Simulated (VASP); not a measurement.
Input of a VASP 6.6.1 run:

Contents of INCAR:

```
SYSTEM = AlP
ALGO = Normal ; EDIFF = 1E-6
ENCUT = 500 ; GGA = PE
GGA_COMPAT = .False. ; ISIF = 2
ISMEAR = 0 ; LASPH = .True.
LCHARG = .True. ; LELF = .True.
LREAL = .False. ; LVHAR = .True.
LWAVE = .False. ; NBANDS = 11
NELM = 120 ; PREC = Accurate
SIGMA = 0.01
```

Contents of KPOINTS:

```
k-points
0
Gamma
  4 4 4
  0 0 0
```

The input POSCAR:

```
AlP
1.0
    0.0000000000      2.5806706200      2.5806706200
    2.5806706200      0.0000000000      2.5806706200
    2.5806706200      2.5806706200      0.0000000000
Al P
1 1
Direct
    0.0000000000      0.0000000000      0.0000000000
    0.2500000000      0.2500000000      0.2500000000
```

Potentials or basis: VASP PAW PBE potentials, release 64 (Al, P).

Run with:

```console
$ cat potpaw_PBE.64/Al/POTCAR potpaw_PBE.64/P/POTCAR > POTCAR
$ mpirun -np 1 vasp_std > vasp.out
```

Task: Estimate the band gap on the k mesh.

Result: 1.16 eV, indirect (least direct gap 3.64 eV).

Task: Estimate the pressure.

Result: 24.6 GPa.

Caveat: the k points lie up to 0.53 Å⁻¹ apart. A hybrid or GW would open this gap; PBE tends to underestimate it.

The PBE single point behind this (2 atoms in its input) took 4.8 s of wall time on one MPI rank of AMD EPYC 7R43 (Zen 3). The host was shared, so the time is rough.
